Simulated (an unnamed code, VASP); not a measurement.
# SnSe2: VASP beside the unnamed code

The input POSCAR:

```
SnSe2
1.0
    3.8163046813      0.0000000000      0.0000000000
   -1.9081523407      3.3050168026      0.0000000000
    0.0000000000      0.0000000000     30.5319178408
Sn Se
1 2
Direct
    0.3333333333      0.6666666667      0.2947734907
    0.6666666667      0.3333333333      0.3504649269
    0.6666666667      0.3333333333      0.2390820545
```

File INCAR.step1:

```
SYSTEM = SnSe2
PREC     = Accurate       ! precision mode
ENCUT    = 520            ! plane-wave cutoff, eV
EDIFF    = 1E-5           ! SCF threshold, eV
ISMEAR   = -1             ! smearing method
SIGMA    = 0.02           ! smearing width, eV
LREAL    = .FALSE.        ! projectors in reciprocal space
LASPH    = .TRUE.         ! aspherical terms in the spheres
NELM     = 60             ! most SCF steps
ALGO     = Normal         ! electronic algorithm
ISIF     = 2              ! what is computed and relaxed
LWAVE    = .TRUE.         ! write WAVECAR
LDIPOL   = .TRUE.       
IDIPOL   = 3            
DIPOL    = 0.5 0.5 0.295
NBANDS   = 20             ! bands
GGA      = PE             ! functional
```

File INCAR.step2:

```
SYSTEM = SnSe2
PREC     = Accurate       ! precision mode
ENCUT    = 520            ! plane-wave cutoff, eV
EDIFF    = 1E-6           ! SCF threshold, eV
ISMEAR   = -1             ! smearing method
SIGMA    = 0.02           ! smearing width, eV
LREAL    = .FALSE.        ! projectors in reciprocal space
LASPH    = .TRUE.         ! aspherical terms in the spheres
NELM     = 60             ! most SCF steps
ALGO     = Normal         ! electronic algorithm
ISIF     = 2              ! what is computed and relaxed
LWAVE    = .FALSE.        ! write WAVECAR
LCHARG   = .TRUE.         ! write CHGCAR
LDIPOL   = .TRUE.       
IDIPOL   = 3            
DIPOL    = 0.5 0.5 0.295
GGA      = PE             ! functional
LHFCALC  = .TRUE.         ! exact exchange
HFSCREEN = 0.2079         ! screening, 1/A
PRECFOCK = Normal       
LELF     = .TRUE.         ! ELF
LVHAR    = .TRUE.       
LVACPOTAV= .TRUE.       
NBANDS   = 20             ! bands
ISTART   = 1
```

File KPOINTS:

```
Automatic mesh
0
G
  6 6 1
  0 0 0
```

Input for the unnamed code:

```yaml
crystal:
  lattice:
    - [3.8163046813, 0.0, 0.0]
    - [-1.9081523407, 3.3050168026, 0.0]
    - [0.0, 0.0, 30.5319178408]
  atoms:
    - { symbol: Sn, position: [0.3333333333, 0.6666666667, 0.2947734907] }
    - { symbol: Se, position: [0.6666666667, 0.3333333333, 0.3504649269] }
    - { symbol: Se, position: [0.6666666667, 0.3333333333, 0.2390820545] }
  periodic: [true, true, false]
kpoints:
  mp_grid: { grid: [6, 6, 1] }
  band_path:
    path:
      - [0.0, 0.0, 0.0]
      - [0.5, 0.0, 0.0]
      - [0.3333333333, 0.3333333333, 0.0]
      - [0.0, 0.5, 0.0]
    npoints: 1
hamiltonian:
  xc: hse06
scf:
  occupations: { method: fermi_dirac, width: 0.02 }
  n_extra_bands: 4
output:
  forces: true
  stress: true
  eigenvalues: true
  write_density: true
  write_potential: true
  elf: true
  volumetric_format: npy
```

Change from the starting cell: hydrostatic strain +1.5%.

Alike in both runs: task single point; functional HSE06; k mesh 6 × 6 × 1; occupations fermi-dirac, width 0.02 eV; no spin polarisation.

|  | VASP | unnamed code |
| --- | --- | --- |
| version | VASP 6.6.1 | unnamed code |
| potentials or method | VASP PAW PBE potentials, release 64 (Sn_d, Se) | plane waves, PAW |
| plane-wave cutoff (eV) | 520 | 420 |
| valence electrons in the cell | 26 | 46 |

```csv
,VASP,unnamed code,unnamed code less VASP
rms of the force components (eV/Å),0.099,0.093,-0.0063
```

Atom by atom the forces differ by 0.006 eV/Å (rms over components). With one functional, cell and mesh, what is left measures potentials, basis and numerics. VASP's potentials hold 26 valence electrons a cell and the unnamed code's 46, so a difference there can come from the potentials and not from the codes. The unnamed code's warnings: stress exchange threshold loose, stress scf threshold loose.

Run times:

|  | VASP | unnamed code |
| --- | --- | --- |
| wall time | not given | 143 s |
| run on | 1 core | 4 threads |
| processor | virtual AMD Turin | Arm Neoverse V2 |
| launch command | `mpirun -np 1 vasp_std > vasp.out` | `dft run input.yaml --threads 4 --pin off --max-ram 5529MiB --backend cpu --events-out ev --progress --plain --runs-dir out` |

Each time is that of a single run on a host shared with other jobs, which can slow it. A run may also have computed things that aren't shown. The unnamed code was a development build.
